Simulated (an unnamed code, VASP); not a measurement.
# Two plane-wave programs on CdTe

The input INCAR:

```
SYSTEM = CdTe
PREC     = Accurate       ! precision mode
ENCUT    = 500            ! plane-wave cutoff, eV
EDIFF    = 1E-6           ! SCF threshold, eV
ISMEAR   = 0              ! smearing method
SIGMA    = 0.01           ! smearing width, eV
LREAL    = .FALSE.        ! projectors in reciprocal space
LASPH    = .TRUE.         ! aspherical terms in the spheres
NELM     = 120            ! most SCF steps
ALGO     = Normal         ! electronic algorithm
ISIF     = 2              ! what is computed and relaxed
LWAVE    = .FALSE.        ! write WAVECAR
LCHARG   = .FALSE.        ! write CHGCAR
GGA      = PE             ! functional
NBANDS   = 16             ! bands
GGA_COMPAT= .FALSE.
```

The input KPOINTS:

```
Automatic mesh
0
G
  8 8 8
  0 0 0
```

The input POSCAR:

```
CdTe
1.0
    0.0170817042      3.3258230781      3.2880640628
    3.3258230781      0.0170817042      3.2880640628
    3.3429047824      3.3429047824      0.0000000001
Cd Te
1 1
Direct
    0.0009216837      0.0009216837     -0.0009216837
    0.2490783163      0.2490783163      0.2509216837
```

Input for the unnamed code:

```yaml
crystal:
  lattice:
    - [0.0170817053, 3.3258230544, 3.2880641018]
    - [3.3258230544, 0.0170817053, 3.2880641018]
    - [3.3429047597, 3.3429047597, 0.0]
  atoms:
    - { symbol: Cd, position: [0.0009216847, 0.0009216847, -0.0009216847] }
    - { symbol: Te, position: [0.2490783153, 0.2490783153, 0.2509216847] }
basis:
  ecutwfc: 420
kpoints:
  mp_grid: { grid: [8, 8, 8] }
  band_path:
    path:
      - [0.0, 0.0, 0.0]
      - [0.0, 0.0, 0.0]
      - [0.0, 0.0, 0.0]
      - [0.0, 0.0, 0.0]
      - [0.0, 0.0, 0.0]
      - [0.0, 0.0, 0.0]
      - [0.0, 0.0, 0.0]
      - [0.0, 0.0, 0.0]
      - [0.0, 0.0, 0.0]
      - [0.0, 0.0, 0.0]
      - [0.0, 0.0, 0.0]
      - [0.0, 0.0, 0.0]
      - [0.0, 0.0, 0.0]
      - [0.0, 0.0, 0.0]
      - [0.0, 0.0, 0.0]
      - [0.0, 0.0, 0.0]
      - [0.0, 0.0, 0.0]
      - [0.0, 0.0, 0.0]
      - [0.0, 0.0, 0.0]
      - [0.0, 0.0, 0.0]
      - [0.0, 0.0, 0.0]
      - [0.0, 0.0, 0.0]
      - [0.0, 0.0, 0.0]
      - [0.0, 0.0, 0.0]
      - [0.0, 0.0, 0.0]
      - [0.0, 0.0, 0.0]
      - [0.3, 0.3, 0.0]
      - [0.3166666667, 0.3166666667, 0.0]
      - [0.3333333333, 0.3333333333, 0.0]
      - [0.35, 0.35, 0.0]
      - [0.3666666667, 0.3666666667, 0.0]
      - [0.3833333333, 0.3833333333, 0.0]
      - [0.4, 0.4, 0.0]
      - [0.4166666667, 0.4166666667, 0.0]
      - [0.4333333333, 0.4333333333, 0.0]
      - [0.45, 0.45, 0.0]
      - [0.4666666667, 0.4666666667, 0.0]
      - [0.4833333333, 0.4833333333, 0.0]
      - [0.5, 0.5, 0.0]
      - [0.0, 0.3, 0.3]
      - [0.0, 0.3166666667, 0.3166666667]
      - [0.0, 0.3333333333, 0.3333333333]
      - [0.0, 0.35, 0.35]
      - [0.0, 0.3666666667, 0.3666666667]
      - [0.0, 0.3833333333, 0.3833333333]
      - [0.0, 0.4, 0.4]
      - [0.0, 0.4166666667, 0.4166666667]
      - [0.0, 0.4333333333, 0.4333333333]
      - [0.0, 0.45, 0.45]
      - [0.0, 0.4666666667, 0.4666666667]
      - [0.0, 0.4833333333, 0.4833333333]
      - [0.0, 0.5, 0.5]
      - [0.5, 0.5, 0.5]
      - [0.5, 0.5, 0.5]
      - [0.5, 0.5, 0.5]
      - [0.5, 0.5, 0.5]
      - [0.5, 0.5, 0.5]
      - [0.5, 0.5, 0.5]
      - [0.5, 0.5, 0.5]
      - [0.5, 0.5, 0.5]
      - [0.5, 0.5, 0.5]
      - [0.5, 0.5, 0.5]
      - [0.5, 0.5, 0.5]
      - [0.5, 0.5, 0.5]
      - [0.5, 0.5, 0.5]
      - [0.0, 0.5, 0.0]
      - [0.0, 0.5, 0.0]
      - [0.0, 0.5, 0.0]
      - [0.0, 0.5, 0.0]
      - [0.0, 0.5, 0.0]
      - [0.0, 0.5, 0.0]
      - [0.0, 0.5, 0.0]
      - [0.0, 0.5, 0.0]
      - [0.0, 0.5, 0.0]
      - [0.0, 0.5, 0.0]
      - [0.0, 0.5, 0.0]
      - [0.0, 0.5, 0.0]
      - [0.0, 0.5, 0.0]
    npoints: 1
hamiltonian:
  xc: pbe
  pseudopotentials: { kind: paw, paw: { folder: soft_1 } }
scf:
  occupations: { method: fixed }
  n_extra_bands: 5
output:
  eigenvalues: true
```

Alike in both runs: task single point; functional PBE; k mesh 8 × 8 × 8; no spin polarisation.

|  | VASP | unnamed code |
| --- | --- | --- |
| version | VASP 6.6.1 | unnamed code |
| potentials or method | VASP PAW PBE potentials, release 64 (Cd, Te), cutoff 500 eV | scalar-relativistic, plane waves, PAW |
| occupations | gaussian, width 0.01 eV | fixed |
| valence electrons in the cell | 18 | 36 |

|  | VASP | unnamed code | unnamed code less VASP |
| --- | --- | --- | --- |
| gap on the k mesh at the Fermi level (eV) | 0.55 | 0.55 | +0.001 |
| least direct gap on the mesh (eV) | 0.55 | 0.55 | +0.001 |

VASP's potentials hold 18 valence electrons a cell and the unnamed code's 36, so a difference there can come from the potentials and not from the codes.

Neither program's run includes spin-orbit coupling.

Cost of the runs:

|  | unnamed code | VASP |
| --- | --- | --- |
| wall time | 8 s | not given |
| run on | 4 threads | 1 core |
| processor | Intel Xeon Platinum 8259CL (Skylake/Cascade Lake) | Intel Xeon 8259CL |
| launch command | `dft run input.yaml --threads 4 --pin off --max-ram 10240MiB --backend cpu --events-out ev --progress --plain --runs-dir out` | `mpirun -np 1 vasp_std > vasp.out` |

Each time is that of a single run on a shared host, so it is rough. A time includes anything else that the run computed. The unnamed code was a development build.
